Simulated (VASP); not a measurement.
# B2N3O (R-3m) in VASP: notebook

B2N3O is run at these levels: PBE; tasks: single point.

All numbers are computed with VASP 6.6.1; they aren't measurements. Logs are shortened: lines on timing, memory, paths and dates and some standing lists are left out, and cuts for length are marked.

## Step 1: The cell of the first run

It takes space group R-3m (No. 166, trigonal). The conventional cell has a = 4.350 Å, b = 4.350 Å, c = 10.723 Å, α = 90.00°, β = 90.00°, γ = 120.00°. B (site symmetry 3m) has 3 O at 2.55 Å and 9 N at 2.55 to 2.57 Å and 4 B at 2.67 Å within 3.4 Å. N (site symmetry 2/m) has 4 N at 2.18 Å and 2 O at 2.18 Å and 6 B at 2.55 to 2.57 Å within 2.9 Å. O (site symmetry -3m) has 6 N at 2.18 Å and 6 B at 2.55 Å within 2.9 Å.

The cell was generated, and may not be a known phase.

## Step 2: Single point, PBE

Contents of INCAR:

```
SYSTEM = B2N3O
PREC = Accurate
ENCUT = 520
EDIFF = 1E-6
ISMEAR = 0
SIGMA = 0.1
LREAL = .False.
LASPH = .True.
NELM = 80
ALGO = Normal
ISIF = 2
LWAVE = .False.
LCHARG = .False.
GGA = PE
NBANDS = 22
```

Contents of KPOINTS:

```
Automatic mesh
0
Gamma
  6 6 6
  0 0 0
```

Contents of POSCAR:

```
B2N3O
1.0
    2.1751765400      1.2558387600      3.5742176100
   -2.1751765400      1.2558387600      3.5742176100
    0.0000000000     -2.5116775200      3.5742176100
B N O
2 3 1
Direct
    0.1246800000      0.1246800000      0.1246800000
    0.8753200000      0.8753200000      0.8753200000
    0.0000000000      0.5000000000      0.5000000000
    0.5000000000      0.5000000000      0.0000000000
    0.5000000000      0.0000000000      0.5000000000
    0.5000000000      0.5000000000      0.5000000000
```

Potentials or basis: VASP PAW PBE potentials, release 64 (B, N, O).

Started as:

```bash
cat potpaw_PBE.64/B/POTCAR potpaw_PBE.64/N/POTCAR potpaw_PBE.64/O/POTCAR > POTCAR
mpirun -np 1 vasp_std > vasp.out
```

OUTCAR:

```text
SYSTEM = B2N3O
   PREC = Accurate
   ENCUT = 520
   EDIFF = 1E-6
   ISMEAR = 0
   LREAL = .False.
   LASPH = .True.
   NELM = 80
   ISIF = 2
   GGA = PE

 ion  position               nearest neighbor table
   1  0.125  0.125  0.125-
   2  0.875  0.875  0.875-
   3  0.000  0.500  0.500-
   4  0.500  0.500  0.000-
   5  0.500  0.000  0.500-
   6  0.500  0.500  0.500-

  LATTYP: Found a trigonal (rhomboedric) cell.
 ALAT       =     4.3684729019
 COS(alpha) =     0.5041392599

  Lattice vectors:

 A1 = (   2.1751765400,   1.2558387600,   3.5742176100)
 A2 = (  -2.1751765400,   1.2558387600,   3.5742176100)
 A3 = (   0.0000000000,  -2.5116775200,   3.5742176100)

Analysis of symmetry for initial positions (statically):
=====================================================================
 Subroutine PRICEL returns:
 Original cell was already a primitive cell.

 Routine SETGRP: Setting up the symmetry group for a
 trigonal (rhombohedral) supercell.

 Subroutine GETGRP returns: Found 12 space group operations
 (whereof 12 operations were pure point group operations)
 out of a pool of 12 trial point group operations.

The static configuration has the point symmetry D_3d.

Analysis of symmetry for dynamics (positions and initial velocities):
=====================================================================
 Subroutine PRICEL returns:
 Original cell was already a primitive cell.

 Routine SETGRP: Setting up the symmetry group for a
 trigonal (rhombohedral) supercell.

 Subroutine GETGRP returns: Found 12 space group operations
 (whereof 12 operations were pure point group operations)
 out of a pool of 12 trial point group operations.

The dynamic configuration has the point symmetry D_3d.

 Subroutine INISYM returns: Found 12 space group operations
 (whereof 12 operations are pure point group operations),
 and found     1 'primitive' translations

----------------------------------------------------------------------------------------

                                     Primitive cell

  volume of cell :      58.5815

  direct lattice vectors                    reciprocal lattice vectors
     2.175176540  1.255838760  3.574217610     0.229866400  0.132713428  0.093260503
    -2.175176540  1.255838760  3.574217610    -0.229866400  0.132713428  0.093260503
     0.000000000 -2.511677520  3.574217610     0.000000000 -0.265426856  0.093260503

  length of vectors
     4.368472902  4.368472902  4.368472901     0.281334209  0.281334209  0.281334209

  position of ions in fractional coordinates (direct lattice)
     0.124680000  0.124680000  0.124680000
     0.875320000  0.875320000  0.875320000
     1.000000000  0.500000000  0.500000000
     0.500000000  0.500000000  1.000000000
     0.500000000  1.000000000  0.500000000
     0.500000000  0.500000000  0.500000000

  ion indices of the primitive-cell ions
   primitive index   ion index
                 1           1
                 2           2
                 3           3
                 4           4
                 5           5
                 6           6

----------------------------------------------------------------------------------------

 KPOINTS: Automatic mesh

Automatic generation of k-mesh.
 Grid dimensions read from file:
 generate k-points for:    6    6    6

 Generating k-lattice:

  Cartesian coordinates                     Fractional coordinates (reciprocal lattice)
     0.038311067  0.022118905  0.015543417     0.166666667  0.000000000 -0.000000000
    -0.038311067  0.022118905  0.015543417     0.000000000  0.166666667 -0.000000000
     0.000000000 -0.044237809  0.015543417    -0.000000000 -0.000000000  0.166666667

  Length of vectors
     0.046889035  0.046889035  0.046889035

  Shift w.r.t. Gamma in fractional coordinates (k-lattice)
     0.000000000  0.000000000  0.000000000

 Subroutine IBZKPT returns following result:
 ===========================================

 Found     32 irreducible k-points:

 Following reciprocal coordinates:
            Coordinates               Weight
  0.000000  0.000000  0.000000      1.000000
  0.166667  0.000000  0.000000      6.000000
  0.333333  0.000000  0.000000      6.000000
  0.500000  0.000000  0.000000      3.000000
  0.166667  0.166667  0.000000      6.000000
  0.333333  0.166667  0.000000     12.000000
[... 16 lines left out ...]
  0.500000  0.500000  0.166667      6.000000
 -0.333333  0.500000  0.166667     12.000000
 [... further k-points ...]
   k-points           NKPTS =     32   k-points in BZ     NKDIM =     32   number of bands    NBANDS=     22
   number of dos      NEDOS =    301   number of ions     NIONS =      6
   total plane-waves  NPLWV =  32768
   dimension x,y,z NGX =    32 NGY =   32 NGZ =   32
   dimension x,y,z NGXF=    64 NGYF=   64 NGZF=   64
   ions per type =               2   3   1
   NGX,Y,Z   is equivalent  to a cutoff of  12.18, 12.18, 12.18 a.u.
   NGXF,Y,Z  is equivalent  to a cutoff of  24.36, 24.36, 24.36 a.u.
 SYSTEM =  B2N3O
   PREC   = accura    normal or accurate (medium, high low for compatibility)
   ISTART =      0    job   : 0-new  1-cont  2-samecut
   ICHARG =      2    charge: 1-file 2-atom 10-const
   ISPIN  =      1    spin polarized calculation?
   LNONCOLLINEAR =      F non collinear calculations
   LSORBIT =      F    spin-orbit coupling
   LASPH  =      T    aspherical Exc in radial PAW
   ENCUT  =  520.0 eV  38.22 Ry    6.18 a.u.   8.12  8.12  8.12*2*pi/ulx,y,z
   NELM   =     80;   NELMIN=  2; NELMDL= -5     # of ELM steps
   EDIFF  = 0.1E-05   stopping-criterion for ELM
   LREAL  =      F    real-space projection
   EDIFFG = 0.1E-04   stopping-criterion for IOM
   NSW    =      0    number of steps for IOM
   IBRION =     -1    ionic relax: 0-MD 1-quasi-New 2-CG
   NFREE  =      0    steps in history (QN), initial steepest desc. (CG)
   ISIF   =      2    stress and relaxation
   ISYM   =      2    0-nonsym 1-usesym 2-fastsym
   POTIM  = 0.5000    time-step for ionic-motion
   TEBEG  =    0.0;   TEEND  =   0.0 temperature during run
   PSTRESS=    0.0 pullay stress
   NELECT =      27.0000    total number of electrons
   NUPDOWN=      -1.0000    fix difference up-down
   EMIN   =  10.00;   EMAX   =-10.00  energy-range for DOS
   EFERMI =   0.00;   METHOD = LEGACY
   ISMEAR =     0;   SIGMA  =   0.10  broadening in eV -4-tet -1-fermi 0-gaus
   EFERMI_NEDOS =   21; number of points for ismear=-14 and -15
   IALGO  =     38    algorithm
   IMIX   =      4    mixing-type and parameters
     AMIX     =   0.40;   BMIX     =  1.00
     AMIX_MAG =   1.60;   BMIX_MAG =  1.00
  volume/ion in A,a.u.               =       9.76        65.89
  Fermi-wavevector in a.u.,A,eV,Ry     =   1.264569  2.389689 21.757550  1.599135
  Thomas-Fermi vector in A             =   2.397867
   LORBIT       =      0    0 simple, 1 ext, 2 COOP (PROOUT), +10 PAW based schemes
   GGA     = PE    functional components
   LHFCALC =     F    Hartree Fock is set to
   AEXX    =    0.0000 exact exchange contribution
   IVDW    =     0    specifies the selected vdW correction
   LEPSILON=     F    determine dielectric tensor
   LRPA    =     F    only Hartree local field effects (RPA)
 non-spin polarized calculation
 Gauss-broadening in eV      SIGMA  =   0.10
  energy-cutoff  :      520.00
  volume of cell :       58.58
 maximum number of plane-waves:      1592
   NGX = 17   NGY = 17   NGZ = 17

 number of electron      26.9999998 magnetization

 Free energy of the ion-electron system (eV)
  ---------------------------------------------------
  ext. energy  EPLUGINS =         0.00000000
  ---------------------------------------------------
  free energy    TOTEN  =       -22.46612440 eV

  energy without entropy =      -22.44976300  energy(sigma->0) =      -22.45794370

 E-fermi :   3.2415     XC(G=0): -11.1230

 val. band max:        3.2334822048   @ k =  -0.3333   0.3333   0.3333
 cond. band min:       3.2484210367   @ k =  -0.3333   0.1667   0.1667
 fundamental gap:      0.0149388318
 Fermi energy:         3.2414569003

 k-point     1 :       0.0000    0.0000    0.0000
  band No.  band energies     occupation
      1     -15.5974      2.00000
      2     -11.4053      2.00000
      3      -8.3037      2.00000
      4      -8.3037      2.00000
      5      -4.0983      2.00000
      6      -2.0856      2.00000
[... 14 lines left out ...]
     21       6.2199      0.00000
     22       9.2140      0.00000

 k-point     2 :       0.1667    0.0000    0.0000
  band No.  band energies     occupation
      1     -15.4777      2.00000
      2     -11.3990      2.00000
      3      -8.9563      2.00000
      4      -8.3631      2.00000
      5      -3.6492      2.00000
      6      -2.8898      2.00000
[... 14 lines left out ...]
     21       6.1714      0.00000
     22       8.6485      0.00000

 k-point     3 :       0.3333    0.0000    0.0000
  band No.  band energies     occupation
      1     -15.2066      2.00000
      2     -11.3169      2.00000
      3     -10.0845      2.00000
      4      -8.4737      2.00000
      5      -4.0692      2.00000
      6      -1.7467      2.00000
[... 14 lines left out ...]
     21       6.3752      0.00000
     22       7.8595      0.00000
[... 476 lines left out ...]
 k-point    23 :       0.5000    0.5000    0.1667
  band No.  band energies     occupation
      1     -14.7119      2.00000
      2     -12.3582      2.00000
      3      -9.7331      2.00000
      4      -8.7914      2.00000
      5      -3.9585      2.00000
      6      -3.2479      2.00000
[... 14 lines left out ...]
     21       6.9397      0.00000
     22       7.4764      0.00000

 k-point    24 :      -0.3333    0.5000    0.1667
  band No.  band energies     occupation
      1     -14.7266      2.00000
      2     -12.0156      2.00000
      3     -10.1686      2.00000
      4      -8.9960      2.00000
      5      -3.5138      2.00000
      6      -3.2984      2.00000
[... 14 lines left out ...]
     21       7.3347      0.00000
     22       7.4123      0.00000

 [... further k-points ...]

------------------------ aborting loop because EDIFF is reached ----------------------------------------

  FORCE on cell =-STRESS in cart. coord.  units (eV):
  Direction    XX          YY          ZZ          XY          YZ          ZX
  --------------------------------------------------------------------------------------
  -------------------------------------------------------------------------------------
  Total       -5.9931186     -5.9931186     -4.1253127      0.0000000      0.0000000      0.0000000
  in kB     -163.9090071   -163.9090069   -112.8253848      0.0000000      0.0000000      0.0000000
  external PRESSURE =    -146.8811330 kB  Pullay stress =       0.0000000 kB

 VOLUME and BASIS-vectors are now :
 -----------------------------------------------------------------------------
  energy-cutoff  :      520.00
  volume of cell :       58.58
      direct lattice vectors                 reciprocal lattice vectors
     2.175176540  1.255838760  3.574217610     0.229866400  0.132713428  0.093260503
    -2.175176540  1.255838760  3.574217610    -0.229866400  0.132713428  0.093260503
     0.000000000 -2.511677520  3.574217610     0.000000000 -0.265426856  0.093260503

 POSITION                                       TOTAL-FORCE (eV/Angst)
 -----------------------------------------------------------------------------------
      0.00000      0.00000      1.33690         0.000000     -0.000000      0.094128
      0.00000      0.00000      9.38575         0.000000      0.000000     -0.094128
     -1.08759     -0.62792      3.57422        -0.000000     -0.000000      0.000000
      0.00000      1.25584      3.57422         0.000000     -0.000000      0.000000
      1.08759     -0.62792      3.57422        -0.000000      0.000000      0.000000
      0.00000      0.00000      5.36133        -0.000000      0.000000      0.000000
 -----------------------------------------------------------------------------------
    total drift:                                0.000000      0.000000     -0.000000

  FREE ENERGIE OF THE ION-ELECTRON SYSTEM (eV)
  ---------------------------------------------------
  free  energy   TOTEN  =       -22.4661244046 eV

  energy  without entropy=      -22.4497629969  energy(sigma->0) =      -22.45794370
```

Wall time 17 s (1 thread of Intel Xeon 6975P-C (Granite Rapids), shared host); peak memory 0.18 GiB.

Results:

- Free energy: -22.4661 eV
- Pressure: -14.7 GPa
- Largest force: 0.094 eV/Å
- Band gap on the k mesh: zero (an odd number of electrons rules out a gap without spin polarisation)

Forces in eV/Å, atoms in the order of the input:
```
B    0.000  0.000  0.094
B    0.000  0.000 -0.094
N    0.000  0.000  0.000
N    0.000  0.000  0.000
N    0.000  0.000  0.000
O    0.000  0.000  0.000
```

Caveat: the stress differs along the axes, from -16 to -11 GPa; an odd number of electrons without spin polarisation forces a metal; a magnetic or distorted state may lie lower.

## Step 3: Single point, PBE

This run uses another cell than the first one, of 11.22 Å³/atom.

Contents of INCAR:

```
SYSTEM = B2N3O
PREC = Accurate
ENCUT = 520
EDIFF = 1E-6
ISMEAR = 0
SIGMA = 0.1
LREAL = .FALSE.
LASPH = .TRUE.
NELM = 80
ALGO = Normal
ISIF = 2
LWAVE = .FALSE.
LCHARG = .FALSE.
GGA = PE
NBANDS = 22
```

Contents of KPOINTS:

```
Automatic mesh
0
G
  6 6 6
  0 0 0
```

Contents of POSCAR:

```
B2N3O
1.0
    2.0622757474      1.1906554579      4.5703000907
   -2.0622757474      1.1906554579      4.5703000907
    0.0000000000     -2.3813109158      4.5703000907
B N O
2 3 1
Direct
    0.4012983305      0.4012983305      0.4012983305
    0.5987016695      0.5987016695      0.5987016695
    0.0000000000      0.5000000000      0.5000000000
    0.5000000000      0.5000000000      0.0000000000
    0.5000000000      0.0000000000      0.5000000000
    0.5000000000      0.5000000000      0.5000000000
```

Potentials or basis: VASP PAW PBE potentials, release 64 (B, N, O).

Started as:

```bash
cat potpaw_PBE.64/B/POTCAR potpaw_PBE.64/N/POTCAR potpaw_PBE.64/O/POTCAR > POTCAR
mpirun -np 1 vasp_std > vasp.out
```

OUTCAR:

```text
SYSTEM = B2N3O
   PREC = Accurate
   ENCUT = 520
   EDIFF = 1E-6
   ISMEAR = 0
   LREAL = .FALSE.
   LASPH = .TRUE.
   NELM = 80
   ISIF = 2
   GGA = PE

 ion  position               nearest neighbor table
   1  0.401  0.401  0.401-   6 1.35   4 1.51   5 1.51   3 1.51
   2  0.599  0.599  0.599-   6 1.35   4 1.51   5 1.51   3 1.51
   3  0.000  0.500  0.500-   1 1.51   2 1.51
   4  0.500  0.500  0.000-   1 1.51   2 1.51
   5  0.500  0.000  0.500-   1 1.51   2 1.51
   6  0.500  0.500  0.500-   1 1.35   2 1.35

[... 807 lines left out ...]
  -------------------------------------------------------------------------------------
  Total       -0.0266744     -0.0266744      0.0677025     -0.0000000     -0.0000000     -0.0000000
  in kB       -0.6347117     -0.6347117      1.6109674     -0.0000000     -0.0000000     -0.0000000
  external PRESSURE =       0.1138480 kB  Pullay stress =       0.0000000 kB

 VOLUME and BASIS-vectors are now :
 -----------------------------------------------------------------------------
  energy-cutoff  :      520.00
  volume of cell :       67.33
      direct lattice vectors                 reciprocal lattice vectors
     2.062275747  1.190655458  4.570300091     0.242450604  0.139978921  0.072934671
    -2.062275747  1.190655458  4.570300091    -0.242450604  0.139978921  0.072934671
     0.000000000 -2.381310916  4.570300091     0.000000000 -0.279957843  0.072934671

 POSITION                                       TOTAL-FORCE (eV/Angst)
 -----------------------------------------------------------------------------------
      0.00000      0.00000      5.50216         0.000000      0.000000     -0.007602
      0.00000      0.00000      8.20874         0.000000      0.000000      0.007602
     -1.03114     -0.59533      4.57030         0.000000     -0.000000     -0.000000
      0.00000      1.19066      4.57030         0.000000     -0.000000     -0.000000
      1.03114     -0.59533      4.57030         0.000000      0.000000     -0.000000
      0.00000      0.00000      6.85545        -0.000000     -0.000000     -0.000000
 -----------------------------------------------------------------------------------
    total drift:                               -0.000000      0.000000     -0.000000

  FREE ENERGIE OF THE ION-ELECTRON SYSTEM (eV)
  ---------------------------------------------------
  free  energy   TOTEN  =       -42.9113827894 eV

  energy  without entropy=      -42.9113827894  energy(sigma->0) =      -42.91138279
```

stdout:

```text
POSCAR found type information on POSCAR B N O
 POSCAR found :  3 types and       6 ions
 scaLAPACK will be used
 LDA part: xc-table for (Slater+PW92), standard interpolation
 POSCAR, INCAR and KPOINTS ok, starting setup
 FFT: planning ... GRIDC
 FFT: planning ... GRID_SOFT
 FFT: planning ... GRID
 WAVECAR not read
 entering main loop
```

Run time: 58 s. Hardware: 1 thread of Intel Xeon 6975P-C (Granite Rapids), shared host; peak memory 0.24 GiB.

Results:

| Property | Result |
| --- | --- |
| Free energy | -42.9114 eV |
| Pressure | 0.0 GPa |
| Largest force | 0.008 eV/Å |
| Band gap on the k mesh | zero (an odd number of electrons rules out a gap without spin polarisation) |

Forces in eV/Å, atoms in the order of the input:
```
B    0.000  0.000 -0.008
B    0.000  0.000  0.008
N    0.000  0.000  0.000
N    0.000  0.000  0.000
N    0.000  0.000  0.000
O    0.000  0.000  0.000
```

Levels at points of the mesh, in eV from the Fermi level:
```csv
k point,band 10,band 11,band 12,band 13,band 14,band 15,band 16,band 17
"(0.00, 0.00, 0.00)",-3.65,-3.65,-1.29,-1.29,2.99,3.10,3.10,4.69
"(0.50, 0.00, 0.00)",-3.07,-2.04,-1.56,-1.52,-1.19,-0.45,3.10,7.04
"(0.50, 0.50, 0.00)",-3.48,-2.86,-1.72,-1.13,-1.13,-0.68,3.10,7.88
"(0.50, 0.50, 0.50)",-3.44,-3.44,-2.67,-2.67,2.99,3.10,3.10,7.08
```

Caveat: an odd number of electrons without spin polarisation forces a metal; a magnetic or distorted state may lie lower.

[end of part 1 of 2]

The gap in the log of VASP goes by the Fermi energy; the results here count the filled bands.